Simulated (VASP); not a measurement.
Input of a VASP 6.6.1 run:

INCAR

```
ALGO = Normal ; DIPOL = 0.5 0.5 0.631
EDIFF = 1E-6 ; ENCUT = 400
GGA = PS ; GGA_COMPAT = False
IDIPOL = 3 ; ISIF = 2
ISMEAR = 0 ; LASPH = True
LCHARG = False ; LDIPOL = True
LREAL = False ; LWAVE = False
NBANDS = 20 ; NELM = 120
NELMDL = -8 ; PREC = Accurate
SIGMA = 0.04
```

KPOINTS

```
k-points
0
Gamma
  12 12 1
```

POSCAR

```
WSeS
1.0
    3.2349642481      0.0000000000      0.0000000000
   -1.6174821241      2.8015612192      0.0000000000
    0.0000000000      0.0000000000     24.6000000000
S W Se
1 1 1
Direct
    0.0000000000      0.0000000000      0.5665036848
    0.3333333333      0.6666666667      0.6286491939
    0.0000000000      0.0000000000      0.6976507698
```

Potentials or basis: VASP PAW PBE potentials, release 64 (S, W_sv, Se).

Command:

```bash
$ cat potpaw_PBE.64/S/POTCAR potpaw_PBE.64/W_sv/POTCAR potpaw_PBE.64/Se/POTCAR > POTCAR
$ mpirun -np 1 vasp_std > vasp.out
```

(1) Estimate the band gap on the k mesh.

(2) Estimate the largest force.

Results:

(1) 1.72 eV.

(2) 0.099 eV/Å.

Caveat: the PAW data sets were made with another functional, which shifts forces and pressure a little; spin-orbit coupling is left out, which moves the levels of the heavy elements.

The PBEsol single point behind this (3 atoms in its input) took 2.1 min on one MPI rank of Intel Xeon 8481C. The host was shared with other jobs.
